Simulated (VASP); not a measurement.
Runs of VASP 6.6.1 on MgO. The structure is that of space group Fm-3m (No. 225), or close to it. The cells are those of the table. 

```tsv
task	cell	gap on the mesh (eV)	pressure (GPa)
relaxation of cell and atoms	relaxed to 10 GPa from a = 2.982 Å, angles 60.0°, 2 atoms	6.31	10.0
relaxation of cell and atoms	relaxed from a = 2.982 Å, angles 60.0°, 2 atoms	(b)	0.0
single point	a = 2.973 Å, angles 60.0°, 2 atoms	(a)	-1.4
relaxation of cell and atoms	relaxed to 30 GPa from a = 2.982 Å, angles 60.0°, 2 atoms	7.22	29.9
single point	a = 2.809 Å, angles 60.0°, 2 atoms	7.59	38.8
```

Alike in all rows: level r2SCAN; potentials or basis VASP PAW PBE potentials, release 64 (Mg, O); no spin polarisation; k mesh 8 × 8 × 8; cutoff (eV) 660; smearing gaussian 0.01 eV.

Task: Estimate the missing entries.

Result: (a) 5.67; (b) 5.75.

Caveats: the PAW data sets were made with another functional, which shifts forces and pressure a little; the cell is relaxed towards a set pressure, so the run minimises the enthalpy, not the energy (at least some runs); the cell stands under pressure (at least some runs).

Wall times with 2 atoms in the input: r2SCAN single point (2 runs), 34 to 80 s each; r2SCAN cell relaxation (3 runs), 1.7 to 3 min each. They ran on one MPI rank of Intel Xeon (Emerald Rapids) or Intel Xeon 8481C. Launch command: `mpirun -np 1 vasp_std > vasp.out`. This isn't a like-for-like benchmark. The hosts were shared, so the times are rough.
